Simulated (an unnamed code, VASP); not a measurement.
## One calculation of LiF, two programs

Contents of INCAR:

```
SYSTEM = LiF
PREC = Accurate
ENCUT = 520
EDIFF = 1E-7
ISMEAR = 0
SIGMA = 0.05
LREAL = .False.
LASPH = .True.
NELM = 100
ALGO = Normal
ISIF = 2
LWAVE = .False.
LCHARG = .False.
NBANDS = 18
```

File KPOINTS:

```
regular mesh
0
Gamma
  9 9 6
  0 0 0
```

The input POSCAR:

```
LiF
1.0
    3.0136112339      0.0000000000      0.0000000000
   -1.5068056169      2.6098638857      0.0000000000
    0.0000000000      0.0000000000      4.1072507506
Li F
2 2
Direct
    0.3333333333      0.6666666667      0.3839784076
    0.6666666667      0.3333333333      0.8839784076
    0.3333333333      0.6666666667      0.9910195924
    0.6666666667      0.3333333333      0.4910195924
```

Input for the unnamed code:

```yaml
crystal:
  lattice:
    - [3.0136112339, 0.0, 0.0]
    - [-1.5068056169, 2.6098638857, 0.0]
    - [0.0, 0.0, 4.1072507506]
  atoms:
    - { symbol: Li, position: [0.3333333333, 0.6666666667, 0.3839784076] }
    - { symbol: Li, position: [0.6666666667, 0.3333333333, 0.8839784076] }
    - { symbol: F, position: [0.3333333333, 0.6666666667, 0.9910195924] }
    - { symbol: F, position: [0.6666666667, 0.3333333333, 0.4910195924] }
basis:
  ecutwfc: 520.0
kpoints:
  mp_grid: { grid: [9, 9, 6] }
hamiltonian:
  xc: lda
scf:
  occupations: { method: gaussian, width: 0.05 }
output:
  forces: true
  stress: true
  eigenvalues: true
```

Alike in both runs: task single point; functional LDA; k mesh 9 × 9 × 6; occupations gaussian, width 0.05 eV; no spin polarisation.

```csv
,VASP,unnamed code
version,VASP 6.6.1,unnamed code
potentials or method,"VASP PAW LDA potentials, release 64 (Li_sv, F)","scalar-relativistic, plane waves, PAW"
plane-wave cutoff (eV),520,520
valence electrons in the cell,20,20
```

The unnamed code gave:

```
gap on the k mesh at the Fermi level (eV) : 8.48
least direct gap on the mesh (eV)         : 8.48
rms of the force components (eV/Å)        : 0.766
```

What did VASP give for the same quantities?

gap on the k mesh at the Fermi level (eV): 8.46; least direct gap on the mesh (eV): 8.46; rms of the force components (eV/Å): 0.788.

LDA's correlation is that of Perdew and Zunger in VASP and of Perdew and Wang (1992) in the unnamed code. Atom by atom the forces differ by 0.021 eV/Å (rms over components).

Noted on VASP's run: the cutoff is under 1.25 times that of the potentials, so the pressure is a little rough.

Cost of the runs:

- unnamed code: 0.71 s of wall time on 1 thread of an AMD EPYC 9R45 (Zen 5), started by `dft run input.yaml --threads 1 --pin off --max-ram 2048MiB --backend cpu --events-out ev --progress --plain --runs-dir out`.

Each run was timed once on a host shared with other jobs, which can slow it. A run may also have computed things that aren't shown. The unnamed code was a development build.
